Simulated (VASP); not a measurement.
**Ti14N16O (a cell with a defect): single point with PBE**

System: Ti14N16O (a cell with a defect).

```
CELL_PARAMETERS angstrom
-4.24674 4.24674 4.24674
4.24674 -4.24674 4.24674
4.24674 4.24674 -4.24674
ATOMIC_POSITIONS crystal
O 0.16088 0.15766 0.91030
Ti 0.97700 0.25105 0.74945
Ti 0.01090 0.49825 0.49254
Ti 0.00255 0.74554 0.23998
Ti 0.26715 0.99074 0.73743
Ti 0.23400 0.23981 0.48163
Ti 0.23642 0.74756 0.99010
Ti 0.49682 0.97292 0.48022
Ti 0.50494 0.25634 0.27627
Ti 0.48389 0.50348 0.01360
Ti 0.50880 0.74633 0.74355
Ti 0.75428 0.99053 0.22993
Ti 0.75175 0.24670 0.00310
Ti 0.74668 0.50856 0.76303
Ti 0.76096 0.74741 0.50891
N 0.99740 0.99223 0.48724
N 0.99031 0.24479 0.25723
N 0.99017 0.49705 0.99002
N 0.99487 0.72363 0.73332
N 0.25698 0.99674 0.25459
N 0.31093 0.34204 0.11558
N 0.24632 0.49127 0.74907
N 0.24879 0.74670 0.49700
N 0.49549 0.99915 0.99754
N 0.49552 0.24677 0.74977
N 0.51551 0.50346 0.51573
N 0.51538 0.76519 0.25245
N 0.74065 0.99971 0.74476
N 0.74922 0.24215 0.50147
N 0.75510 0.49934 0.25308
N 0.74092 0.73569 0.99947
```

```json
{
  "Program": "VASP 6.6.1",
  "Task": "single point",
  "Functional": "PBE",
  "Potentials or basis": "VASP PAW PBE potentials, release 64 (O, Ti_sv, N)",
  "Cutoff": "520 eV",
  "k mesh": "3 × 3 × 3",
  "Occupations": "methfessel-paxton, width 0.1 eV",
  "Spin": "no spin polarisation",
  "Dipole correction": "no",
  "Further INCAR settings": "LREAL = Auto; ALGO = Normal; EDIFF = 1e-06; NBANDS = 148"
}
```

| Property | Result |
| --- | --- |
| Pressure | 3.8 GPa |
| Largest force | 1.245 eV/Å |
| Band gap on the k mesh | zero (bands 127 and 128 overlap by 0.32 eV) |

Forces in eV/Å, atoms in the order of the input:
```
O   -1.227 -0.067 -0.199
Ti   0.117 -0.276  0.085
Ti  -0.025 -0.122 -0.019
Ti  -0.012  0.018 -0.018
Ti   0.519 -0.238 -0.663
Ti  -0.006  0.208  0.162
Ti  -0.040  0.196  0.042
Ti   0.039  0.006 -0.107
Ti  -0.324 -0.078  0.019
Ti  -0.692  0.199 -0.339
Ti  -0.014 -0.015  0.114
Ti   0.014  0.041 -0.295
Ti  -0.067  0.242  0.223
Ti  -0.198 -0.047  0.065
Ti  -0.015 -0.044 -0.051
N    0.118  0.205 -0.024
N    0.192 -0.051 -0.111
N   -0.100  0.225 -0.008
N    0.349 -0.116  0.344
N    0.107 -0.133  0.084
N    0.671  0.058  0.451
N    0.106 -0.098  0.111
N    0.219  0.092  0.150
N   -0.119  0.005  0.130
N   -0.005  0.030  0.037
N    0.176  0.213 -0.046
N    0.164 -0.044  0.012
N   -0.216 -0.243 -0.190
N    0.138 -0.103  0.077
N   -0.013  0.043  0.018
N    0.143 -0.105 -0.054
```

Stress tensor (GPa, compression positive):
```
3.98 1.42 1.80
1.42 7.05 1.71
1.80 1.71 0.29
```

Levels at points of the mesh, in eV from the Fermi level:
```csv
k point,band 125,band 126,band 127,band 128,band 129,band 130
"(0.00, 0.00, 0.00)",-1.21,-0.62,-0.06,0.19,0.39,0.86
```

It took 81 min on 1 thread of Intel Xeon 8259CL (shared host), peak memory 0.68 GiB.
